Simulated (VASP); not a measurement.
# Ag in VASP: single point with PBEsol

Aim: the single point of Ag with PBEsol.

Everything below comes from runs of VASP 6.6.1. Logs are shortened: lines on timing, memory, paths and dates and some standing lists are left out, and cuts for length are marked.

## (1) The cell of the first run

The cell holds a slab with vacuum, 4 atoms: a = 2.926 Å, b = 2.926 Å, c = 35.284 Å, α = 90.00°, β = 90.00°, γ = 120.00°.

## (2) Single point, PBEsol

Input file INCAR:

```
SYSTEM = Ag
PREC     = Accurate       ! precision mode
ENCUT    = 400            ! plane-wave cutoff, eV
EDIFF    = 1E-6           ! SCF threshold, eV
ISMEAR   = 1              ! smearing method
SIGMA    = 0.1            ! smearing width, eV
LREAL    = .False.        ! projectors in reciprocal space
LASPH    = .True.         ! aspherical terms in the spheres
NELM     = 120            ! most SCF steps
ALGO     = Normal         ! electronic algorithm
ISIF     = 2              ! what is computed and relaxed
LWAVE    = .False.        ! write WAVECAR
LCHARG   = .False.        ! write CHGCAR
LDIPOL   = .True.       
IDIPOL   = 3            
DIPOL    = 0.5 0.5 0.719
GGA      = PS             ! functional
NBANDS   = 30             ! bands
GGA_COMPAT= .False.      
NELMDL   = -8
```

Input file KPOINTS:

```
Automatic mesh
0
Gamma
  15 15 1
  0 0 0
```

Input file POSCAR:

```
Ag
1.0
    2.9261087191      0.0000000000      0.0000000000
   -1.4630543595      2.5340844850      0.0000000000
    0.0000000000      0.0000000000     35.2843813180
Ag
4
Direct
    0.3333333333      0.6666666667      0.6219074070
    1.0000000000      0.0000000000      0.6862143863
    0.6666666667      0.3333333333      0.7515813613
    0.3333333333      0.6666666667      0.8163181571
```

Potentials or basis: VASP PAW PBE potentials, release 64 (Ag).

Run with:

```sh
> cat potpaw_PBE.64/Ag/POTCAR > POTCAR
> mpirun -np 1 vasp_std > vasp.out
```

OUTCAR:

```text
SYSTEM = Ag
   PREC = Accurate
   ENCUT = 400
   EDIFF = 1E-6
   ISMEAR = 1
   LREAL = .False.
   LASPH = .True.
   NELM = 120
   ISIF = 2
   GGA = PS
   NELMDL = -8

 ion  position               nearest neighbor table
   1  0.333  0.667  0.622-   2 2.83   2 2.83   2 2.83
   2  0.000  0.000  0.686-   1 2.83   1 2.83   1 2.83   3 2.86   3 2.86   3 2.86
   3  0.667  0.333  0.752-   4 2.84   4 2.84   4 2.84   2 2.86   2 2.86   2 2.86
   4  0.333  0.667  0.816-   3 2.84   3 2.84   3 2.84

  LATTYP: Found a hexagonal cell.
 ALAT       =     2.9261087191
 C/A-ratio  =    12.0584655955

  Lattice vectors:

 A1 = (   2.9261087191,   0.0000000000,   0.0000000000)
 A2 = (  -1.4630543595,   2.5340844850,   0.0000000000)
 A3 = (   0.0000000000,   0.0000000000,  35.2843813180)

Analysis of symmetry for initial positions (statically):
=====================================================================
 Subroutine PRICEL returns:
 Original cell was already a primitive cell.

 Routine SETGRP: Setting up the symmetry group for a
 hexagonal supercell.

 Subroutine GETGRP returns: Found  6 space group operations
 (whereof  6 operations were pure point group operations)
 out of a pool of 24 trial point group operations.

The static configuration has the point symmetry C_3v.

Analysis of symmetry for dynamics (positions and initial velocities):
=====================================================================
 Subroutine PRICEL returns:
 Original cell was already a primitive cell.

 Routine SETGRP: Setting up the symmetry group for a
 hexagonal supercell.

 Subroutine GETGRP returns: Found  6 space group operations
 (whereof  6 operations were pure point group operations)
 out of a pool of 24 trial point group operations.

The dynamic configuration has the point symmetry C_3v.

 Subroutine INISYM returns: Found  6 space group operations
 (whereof  6 operations are pure point group operations),
 and found     1 'primitive' translations

----------------------------------------------------------------------------------------

                                     Primitive cell

  volume of cell :     261.6339

  direct lattice vectors                    reciprocal lattice vectors
     2.926108719  0.000000000  0.000000000     0.341750801  0.197309917  0.000000000
    -1.463054360  2.534084485  0.000000000     0.000000000  0.394619834  0.000000000
     0.000000000  0.000000000 35.284381318     0.000000000  0.000000000  0.028341152

  length of vectors
     2.926108719  2.926108719 35.284381318     0.394619834  0.394619834  0.028341152

  position of ions in fractional coordinates (direct lattice)
     0.333333333  0.666666667  0.621907407
     0.000000000  0.000000000  0.686214386
     0.666666667  0.333333333  0.751581361
     0.333333333  0.666666667  0.816318157

  ion indices of the primitive-cell ions
   primitive index   ion index
                 1           1
                 2           2
                 3           3
                 4           4

----------------------------------------------------------------------------------------

 KPOINTS: Automatic mesh

Automatic generation of k-mesh.
 Grid dimensions read from file:
 generate k-points for:   15   15    1

 Generating k-lattice:

  Cartesian coordinates                     Fractional coordinates (reciprocal lattice)
     0.022783387  0.013153994  0.000000000     0.066666667 -0.000000000  0.000000000
     0.000000000  0.026307989  0.000000000     0.000000000  0.066666667  0.000000000
     0.000000000  0.000000000  0.028341152     0.000000000  0.000000000  1.000000000

  Length of vectors
     0.026307989  0.026307989  0.028341152

  Shift w.r.t. Gamma in fractional coordinates (k-lattice)
     0.000000000  0.000000000  0.000000000

 Subroutine IBZKPT returns following result:
 ===========================================

 Found     27 irreducible k-points:

 Following reciprocal coordinates:
            Coordinates               Weight
  0.000000  0.000000  0.000000      1.000000
  0.066667  0.000000  0.000000      6.000000
  0.133333  0.000000  0.000000      6.000000
  0.200000  0.000000  0.000000      6.000000
  0.266667  0.000000  0.000000      6.000000
  0.333333 -0.000000  0.000000      6.000000
[... 16 lines left out ...]
  0.333333  0.200000  0.000000     12.000000
  0.400000  0.200000  0.000000      6.000000
 [... further k-points ...]
   k-points           NKPTS =     27   k-points in BZ     NKDIM =     27   number of bands    NBANDS=     30
   number of dos      NEDOS =    301   number of ions     NIONS =      4
   total plane-waves  NPLWV =  96000
   dimension x,y,z NGX =    20 NGY =   20 NGZ =  240
   dimension x,y,z NGXF=    40 NGYF=   40 NGZF=  480
   ions per type =               4
   NGX,Y,Z   is equivalent  to a cutoff of  11.36, 11.36, 11.31 a.u.
   NGXF,Y,Z  is equivalent  to a cutoff of  22.73, 22.73, 22.62 a.u.
 SYSTEM =  Ag
   PREC   = accura    normal or accurate (medium, high low for compatibility)
   ISTART =      0    job   : 0-new  1-cont  2-samecut
   ICHARG =      2    charge: 1-file 2-atom 10-const
   ISPIN  =      1    spin polarized calculation?
   LNONCOLLINEAR =      F non collinear calculations
   LSORBIT =      F    spin-orbit coupling
   LASPH  =      T    aspherical Exc in radial PAW
   ENCUT  =  400.0 eV  29.40 Ry    5.42 a.u.   4.77  4.77 57.54*2*pi/ulx,y,z
   NELM   =    120;   NELMIN=  2; NELMDL= -8     # of ELM steps
   EDIFF  = 0.1E-05   stopping-criterion for ELM
   LREAL  =      F    real-space projection
   EDIFFG = 0.1E-04   stopping-criterion for IOM
   NSW    =      0    number of steps for IOM
   IBRION =     -1    ionic relax: 0-MD 1-quasi-New 2-CG
   NFREE  =      0    steps in history (QN), initial steepest desc. (CG)
   ISIF   =      2    stress and relaxation
   ISYM   =      2    0-nonsym 1-usesym 2-fastsym
   POTIM  = 0.5000    time-step for ionic-motion
   TEBEG  =    0.0;   TEEND  =   0.0 temperature during run
   PSTRESS=    0.0 pullay stress
   NELECT =      44.0000    total number of electrons
   NUPDOWN=      -1.0000    fix difference up-down
   EMIN   =  10.00;   EMAX   =-10.00  energy-range for DOS
   EFERMI =   0.00;   METHOD = LEGACY
   ISMEAR =     1;   SIGMA  =   0.10  broadening in eV -4-tet -1-fermi 0-gaus
   EFERMI_NEDOS =   21; number of points for ismear=-14 and -15
   IALGO  =     38    algorithm
   IMIX   =      4    mixing-type and parameters
     AMIX     =   0.40;   BMIX     =  1.00
     AMIX_MAG =   1.60;   BMIX_MAG =  1.00
  volume/ion in A,a.u.               =      65.41       441.40
  Fermi-wavevector in a.u.,A,eV,Ry     =   0.903638  1.707628 11.109990  0.816561
  Thomas-Fermi vector in A             =   2.026988
   LORBIT       =      0    0 simple, 1 ext, 2 COOP (PROOUT), +10 PAW based schemes
   GGA     = PS    functional components
   LHFCALC =     F    Hartree Fock is set to
   AEXX    =    0.0000 exact exchange contribution
   IVDW    =     0    specifies the selected vdW correction
   LEPSILON=     F    determine dielectric tensor
   LRPA    =     F    only Hartree local field effects (RPA)
 non-spin polarized calculation
 Methfessel and Paxton  Order N= 1 SIGMA  =   0.10
  energy-cutoff  :      400.00
  volume of cell :      261.63
 maximum number of plane-waves:      4795
 NGX is ok and might be reduce to    20

 dipolmoment           0.000000      0.000000     -0.007055 electrons x Angstroem

 number of electron      43.9999997 magnetization

 dipolmoment           0.000000      0.000000      0.000319 electrons x Angstroem

 Free energy of the ion-electron system (eV)
  ---------------------------------------------------
  ext. energy  EPLUGINS =         0.00000000
  ---------------------------------------------------
  free energy    TOTEN  =       -12.25783128 eV

  energy without entropy =      -12.25618483  energy(sigma->0) =      -12.25728246

 E-fermi :  -1.0718     XC(G=0):  -3.7323

 val. band max:       -1.2900774306   @ k =   0.4000   0.0667   0.0000
 cond. band min:      -1.0675583203   @ k =   0.2000   0.2000   0.0000
 fundamental gap:      0.2225191103
 Fermi energy:        -1.0717700233

 k-point     1 :       0.0000    0.0000    0.0000
  band No.  band energies     occupation
      1      -8.6785      2.00000
      2      -7.7094      2.00000
      3      -7.3905      2.00000
      4      -7.1892      2.00000
      5      -5.9972      2.00000
      6      -5.9972      2.00000
[... 22 lines left out ...]
     29       3.6635      0.00000
     30       4.2921      0.00000

 k-point     2 :       0.0667    0.0000    0.0000
  band No.  band energies     occupation
      1      -8.5619      2.00000
      2      -7.6080      2.00000
      3      -7.3091      2.00000
      4      -7.1044      2.00000
      5      -6.0813      2.00000
      6      -6.0317      2.00000
[... 22 lines left out ...]
     29       3.7616      0.00000
     30       4.3967      0.00000

 k-point     3 :       0.1333    0.0000    0.0000
  band No.  band energies     occupation
      1      -8.2317      2.00000
      2      -7.3455      2.00000
      3      -7.0919      2.00000
      4      -6.8902      2.00000
      5      -6.2549      2.00000
      6      -6.1239      2.00000
[... 22 lines left out ...]
     29       4.0566      0.00000
     30       4.7102      0.00000

 k-point     4 :       0.2000    0.0000    0.0000
  band No.  band energies     occupation
      1      -7.7704      2.00000
      2      -7.0991      2.00000
      3      -6.8816      2.00000
      4      -6.6727      2.00000
      5      -6.3959      2.00000
      6      -6.2301      2.00000
[... 22 lines left out ...]
     29       4.5513      0.00000
     30       5.2323      0.00000

 k-point     5 :       0.2667    0.0000    0.0000
  band No.  band energies     occupation
      1      -7.3972      2.00000
      2      -7.0978      2.00000
      3      -6.9104      2.00000
      4      -6.6786      2.00000
      5      -6.4981      2.00000
      6      -6.3251      2.00000
[... 22 lines left out ...]
     29       5.2499      0.00000
     30       5.9580      0.00000
[... 526 lines left out ...]
     29       6.3631      0.00000
     30       6.6741      0.00000

 k-point    22 :       0.2667    0.2000    0.0000
  band No.  band energies     occupation
      1      -7.0482      2.00000
      2      -6.9958      2.00000
      3      -6.8444      2.00000
      4      -6.6038      2.00000
      5      -6.4128      2.00000
      6      -6.3933      2.00000
[... 22 lines left out ...]
     29       6.5432      0.00000
     30       7.0585      0.00000

 k-point    23 :       0.3333    0.2000    0.0000
  band No.  band energies     occupation
      1      -7.1385      2.00000
      2      -7.0068      2.00000
      3      -6.9096      2.00000
      4      -6.6389      2.00000
      5      -6.4704      2.00000
      6      -6.4291      2.00000
[... 22 lines left out ...]
     29       6.4235      0.00000
     30       6.9899      0.00000

 k-point    24 :       0.4000    0.2000    0.0000
  band No.  band energies     occupation
      1      -7.1731      2.00000
      2      -7.0078      2.00000
      3      -6.9346      2.00000
      4      -6.6363      2.00000
      5      -6.5311      2.00000
      6      -6.4410      2.00000
[... 22 lines left out ...]
     29       6.0819      0.00000
     30       6.7096      0.00000

 [... further k-points ...]

------------------------ aborting loop because EDIFF is reached ----------------------------------------

 vacuum level on the upper side and lower side of the slab       (xc-potential included)        -0.003        -0.010

  FORCE on cell =-STRESS in cart. coord.  units (eV):
  Direction    XX          YY          ZZ          XY          YZ          ZX
  --------------------------------------------------------------------------------------
  -------------------------------------------------------------------------------------
  Total       -2.8362063     -2.8362063     -0.3356689     -0.0000000      0.0000000     -0.0000000
  in kB      -17.3681815    -17.3681815     -2.0555482     -0.0000000      0.0000000     -0.0000000
  external PRESSURE =     -12.2639704 kB  Pullay stress =       0.0000000 kB

 VOLUME and BASIS-vectors are now :
 -----------------------------------------------------------------------------
  energy-cutoff  :      400.00
  volume of cell :      261.63
      direct lattice vectors                 reciprocal lattice vectors
     2.926108719  0.000000000  0.000000000     0.341750801  0.197309917  0.000000000
    -1.463054360  2.534084485  0.000000000     0.000000000  0.394619834  0.000000000
     0.000000000  0.000000000 35.284381318     0.000000000  0.000000000  0.028341152

 POSITION                                       TOTAL-FORCE (eV/Angst)
 -----------------------------------------------------------------------------------
     -0.00000      1.68939     21.94362         0.000000     -0.000000     -0.015424
      0.00000      0.00000     24.21265        -0.000000      0.000000      0.056281
      1.46305      0.84469     26.51908         0.000000      0.000000     -0.002065
     -0.00000      1.68939     28.80328        -0.000000      0.000000     -0.038792
 -----------------------------------------------------------------------------------
    total drift:                               -0.000000     -0.000000      0.000614

  FREE ENERGIE OF THE ION-ELECTRON SYSTEM (eV)
  ---------------------------------------------------
  free  energy   TOTEN  =       -12.2578312775 eV

  energy  without entropy=      -12.2561848298  energy(sigma->0) =      -12.25728246

 vacuum level on the upper side and lower side of the slab         3.353         3.345
```

It took 6.8 min on 1 thread of Intel Xeon 8481C, shared host; peak memory 0.34 GiB.

What came out:

```
Free energy            : -12.2578 eV
Largest force          : 0.056 eV/Å
Band gap on the k mesh : zero (bands 22 and 23 overlap by 6.21 eV)
```

Forces in eV/Å, atoms in the order of the input:
```
Ag   0.000  0.000 -0.015
Ag   0.000  0.000  0.056
Ag   0.000  0.000 -0.002
Ag   0.000  0.000 -0.039
```

Levels at points of the mesh, in eV from the Fermi level:
| k point | band 20 | band 21 | band 22 | band 23 | band 24 | band 25 |
| --- | --- | --- | --- | --- | --- | --- |
| (0.00, 0.00, 0.00) | -3.35 | -3.35 | -3.08 | -3.08 | -0.95 | 0.30 |

Caveat: the PAW data sets were made with another functional, which shifts forces and pressure a little.

The gap in the log of VASP goes by the Fermi energy; the results here count the filled bands.